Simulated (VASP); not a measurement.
Write the native input for VASP 6.6.1 that does the following.

```
Task                   : single point
Functional             : PBE
Potentials or basis    : VASP PAW PBE potentials, release 64 (Bi_d, Au)
Cutoff                 : 500 eV
k mesh                 : 6 × 6 × 4
Occupations            : methfessel-paxton, width 0.22 eV
Spin                   : no spin polarisation
Dipole correction      : no
Further INCAR settings : ALGO = Normal; EDIFF = 1e-06; NBANDS = 20
```

The structure of BiAu lies in POSCAR:

```
BiAu
1.0
    2.2231616056     -2.2009520000      0.0000000000
    2.2231616056      2.2009520000      0.0000000000
   -0.1656758554      0.0000000000      5.7035559620
Bi Au
1 1
Direct
    0.0000000000      0.0000000000      0.5000000000
    0.0000000000      0.0000000000      0.0000000000
```

These files were run (other wordings do the same):

INCAR

```
SYSTEM = BiAu
PREC = Accurate
ENCUT = 500
EDIFF = 1E-6
ISMEAR = 1
SIGMA = 0.22
LREAL = .FALSE.
LASPH = .TRUE.
NELM = 120
ALGO = Normal
ISIF = 2
LWAVE = .FALSE.
LCHARG = .TRUE.
GGA = PE
LELF = .TRUE.
LVHAR = .TRUE.
NBANDS = 20
GGA_COMPAT = .FALSE.
```

KPOINTS

```
Automatic mesh
0
G
  6 6 4
  0 0 0
```

Potentials or basis: VASP PAW PBE potentials, release 64 (Bi_d, Au).

Launch:

```console
$ cat potpaw_PBE.64/Bi_d/POTCAR potpaw_PBE.64/Au/POTCAR > POTCAR
$ mpirun -np 1 vasp_std > vasp.out
```

Results of the run:

```json
{
  "Pressure": "0.5 GPa",
  "Band gap on the k mesh": "zero (bands 13 and 14 overlap by 4.76 eV)"
}
```

Caveat: spin-orbit coupling is left out, which moves the levels of the heavy elements.

Wall time 32 s on 1 thread of Intel Xeon 8481C, with other jobs on the host, peak memory 0.19 GiB.
